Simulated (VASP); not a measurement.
Write the native input for VASP 6.6.1 that does the following.

* Task: single point
* Functional: r2SCAN
* Potentials or basis: VASP PAW PBE potentials, release 64 (Si, O)
* Cutoff: 520 eV
* k mesh: 6 × 6 × 6
* Occupations: gaussian, width 0.02 eV
* Spin: no spin polarisation
* Dipole correction: no
* Further INCAR settings: ALGO = Normal; EDIFF = 1e-07; NBANDS = 25

The system is SiO2.

```xyz
6
Lattice="-2.4744 2.4744 3.6589 2.4744 -2.4744 3.6589 2.4744 2.4744 -3.6589" Properties=species:S:1:pos:R:3 pbc="T T T"
Si    0.0000    0.0000    0.0000
Si    0.0000    2.4744    1.8295
O     0.4823    1.2372    0.9147
O     1.2372    2.9567    2.7442
O    -1.2372    1.9921    2.7442
O    -0.4823    3.7116    0.9147
```

These files were run (other wordings do the same):

POSCAR

```
SiO2
1.0
   -2.4743910861      2.4743910861      3.6589265249
    2.4743910861     -2.4743910861      3.6589265249
    2.4743910861      2.4743910861     -3.6589265249
Si O
2 4
Direct
    0.0000000000      0.0000000000      0.0000000000
    0.7500000000      0.2500000000      0.5000000000
    0.3750000000      0.2224564809      0.3474564809
    0.9724564809      0.6250000000      0.8474564809
    0.7775435191      0.1250000000      0.1525435191
    0.8750000000      0.0275435191      0.6525435191
```

INCAR.step1

```
SYSTEM = SiO2
PREC = Accurate
ENCUT = 520
ISMEAR = 0
SIGMA = 0.02
LREAL = .FALSE.
LASPH = .TRUE.
NELM = 80
NBANDS = 25
GGA = PE
ALGO = Normal
EDIFF = 1E-4
LWAVE = .TRUE.
LCHARG = .FALSE.
```

INCAR.step2

```
SYSTEM = SiO2
PREC = Accurate
ENCUT = 520
EDIFF = 1E-7
ISMEAR = 0
SIGMA = 0.02
LREAL = .FALSE.
LASPH = .TRUE.
NELM = 80
ALGO = Normal
ISIF = 2
LWAVE = .FALSE.
LCHARG = .TRUE.
METAGGA = R2SCAN
LMIXTAU = .TRUE.
LELF = .TRUE.
LVHAR = .TRUE.
NBANDS = 25
ISTART = 1
```

KPOINTS

```
Automatic mesh
0
G
  6 6 6
  0 0 0
```

Potentials or basis: VASP PAW PBE potentials, release 64 (Si, O).

The run is started by

```sh
$ cat potpaw_PBE.64/Si/POTCAR potpaw_PBE.64/O/POTCAR > POTCAR
$ cp INCAR.step1 INCAR
$ mpirun -np 1 vasp_std > vasp.out
$ cp INCAR.step2 INCAR
$ mpirun -np 1 vasp_std > vasp.out
```

It gave:

* Pressure: 0.2 GPa
* Largest force: 0.005 eV/Å
* Band gap on the k mesh: 6.55 eV

Caveat: the PAW data sets were made with another functional, which shifts forces and pressure a little.

Run time: 2.9 min on 1 thread of Intel(R) Xeon(R) Platinum 8488C (Sapphire Rapids), with other jobs on the host, peak memory 0.26 GiB.
